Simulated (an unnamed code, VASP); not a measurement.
**CdSn2O3 in VASP and in the unnamed code**

```
CELL_PARAMETERS angstrom
5.05427 -2.91703 0.00696
5.05427 2.91703 0.00696
-0.01513 0.00000 7.53173
ATOMIC_POSITIONS crystal
Cd 0.99871 0.99871 0.15540
Cd 0.99924 0.99924 0.57442
Sn 0.66529 0.66529 0.85401
Sn 0.66549 0.66549 0.26616
Sn 0.33236 0.33236 0.60163
Sn 0.33217 0.33217 0.18980
O 0.51220 0.97189 0.05547
O 0.48541 0.02614 0.39719
O 0.97189 0.51220 0.05547
O 0.02614 0.48541 0.39719
O 0.51222 0.51222 0.05548
O 0.48528 0.48528 0.39720
```

Change from the starting cell: the structure that the rattled cell fell into.

Alike in both runs: functional PBE; k mesh 4 × 4 × 4; occupations gaussian, width 0.1 eV; no spin polarisation.

The unnamed code relaxed the structure, and its values are those at the end. VASP's run is a single point on that final structure, the one shown.

```csv
,VASP,unnamed code
version,VASP 6.6.1,unnamed code
potentials or method,"VASP PAW PBE potentials, release 64 (Cd, Sn_d, O)","scalar-relativistic, plane waves, PAW"
plane-wave cutoff (eV),520,420
valence electrons in the cell,116,132
```

```csv
,VASP,unnamed code,unnamed code less VASP
gap on the k mesh at the Fermi level (eV),0.75,0.76,+0.006
least direct gap on the mesh (eV),0.80,0.79,-0.006
pressure (GPa),0.2,0.0,-0.24
rms of the force components (eV/Å),0.019,0.007,-0.0117
```

The functional is the same, so the differences come from potentials, cutoffs and numerics. VASP's potentials hold 116 valence electrons a cell and the unnamed code's 132, so a difference there can come from the potentials and not from the codes.

How long it took:

|  | VASP | unnamed code |
| --- | --- | --- |
| wall time | not given | 241 s |
| run on | 1 core | 1 thread |
| processor | virtual AMD Turin | Intel Xeon 6975P-C (Granite Rapids) |
| launch command | `mpirun -np 1 vasp_std > vasp.out` | `dft run input.yaml --threads 1 --pin off --max-ram 2560MiB --backend cpu --events-out ev --progress --plain --runs-dir out` |

Each run was timed once on a host shared with other jobs, which can slow it. The unnamed code's time covers its whole relaxation, of 14 steps. The unnamed code was a development build.
